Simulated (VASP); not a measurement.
Input of a VASP 6.6.1 run:

INCAR

```
ALGO = Normal ; EDIFF = 1E-6
ENCUT = 600 ; GGA = PS
GGA_COMPAT = False ; ISIF = 2
ISMEAR = 0 ; LASPH = True
LCHARG = False ; LREAL = False
LWAVE = False ; NBANDS = 10
NELM = 120 ; PREC = Accurate
SIGMA = 0.1
```

The input KPOINTS:

```
k-points
0
Gamma
  18 18 18
```

Contents of POSCAR:

```
Re
1.0
    0.0000000000      1.9402706401      1.9402706401
    1.9402706401      0.0000000000      1.9402706401
    1.9402706401      1.9402706401      0.0000000000
Re
1
Direct
    0.0000000000      0.0000000000      0.0000000000
```

Potentials or basis: VASP PAW PBE potentials, release 64 (Re).

Run with:

```bash
$ cat potpaw_PBE.64/Re/POTCAR > POTCAR
$ mpirun -np 1 vasp_std > vasp.out
```

(1) Predict the band gap on the k mesh.

(2) What does it give for the pressure?

## Answers

(1) zero (an odd number of electrons rules out a gap without spin polarisation).

(2) 0.1 GPa.

Caveat: the PAW data sets were made with another functional, which shifts forces and pressure a little; spin-orbit coupling is left out, which moves the levels of the heavy elements.

Time and hardware: the PBEsol single point behind this took 24 s of wall time on one MPI rank of Intel Xeon 8481C. The host was shared, so the time is rough.
